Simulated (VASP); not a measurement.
**Cs3V: single point with PBE**

Cs3V:

```
CELL_PARAMETERS angstrom
5.26433 0.00000 0.00000
0.00000 5.26433 0.00000
0.00000 0.00000 5.26433
ATOMIC_POSITIONS crystal
Cs 0.00000 0.50000 0.50000
Cs 0.50000 0.00000 0.50000
Cs 0.50000 0.50000 0.00000
V 0.00000 0.00000 0.00000
```

- Program: VASP 6.6.1
- Task: single point
- Functional: PBE
- Potentials or basis: VASP PAW PBE potentials, release 64 (Cs_sv, V_sv)
- Cutoff: 520 eV
- k mesh: 4 × 4 × 4
- Occupations: gaussian, width 0.1 eV
- Spin: collinear spin, ferromagnetic start
- Starting moments: [0.0, 0.0, 0.0, 2.0] μB

* Pressure: 6.2 GPa
* Net moment: 4.99 μB per cell
* Site moments: Cs +0.06; V +3.22 μB
* Valence electrons inside the program's atomic spheres: Cs 6.60; V 11.46

Levels at points of the mesh, in eV from the Fermi level:
Spin up:
```tsv
k point	band 20	band 21	band 22	band 23	band 24	band 25	band 26	band 27
(0.00, 0.00, 0.00)	-1.16	-0.95	-0.95	-0.95	1.40	1.40	1.40	1.86
(0.50, 0.00, 0.00)	-0.56	-0.18	-0.16	-0.16	0.54	0.85	0.85	1.04
(0.50, 0.50, 0.00)	-0.18	-0.18	-0.12	-0.05	0.30	0.30	1.58	1.58
(0.50, 0.50, 0.50)	-0.89	-0.20	-0.20	1.20	1.20	1.20	2.14	2.14
```
Spin down:
```tsv
k point	band 13	band 14	band 15	band 16	band 17	band 18	band 19	band 20	band 21	band 22
(0.00, 0.00, 0.00)	-10.08	-9.52	-9.52	-9.52	-2.26	-1.68	-0.04	-0.04	0.32	0.32
(0.50, 0.00, 0.00)	-10.38	-10.21	-9.71	-9.71	-0.46	-0.37	0.05	1.22	1.38	1.47
(0.50, 0.50, 0.00)	-10.37	-10.37	-9.67	-9.38	-0.17	0.80	1.23	1.23	1.53	1.77
(0.50, 0.50, 0.50)	-9.66	-9.38	-9.38	-9.38	-1.74	0.29	0.29	0.29	2.34	2.34
```

Run time: 79 s on 1 thread of Intel(R) Xeon(R) 6975P-C (Granite Rapids), on a shared host, peak memory 0.31 GiB.

Caveat: the cell stands under pressure; spin-orbit coupling is left out, which moves the levels of the heavy elements.
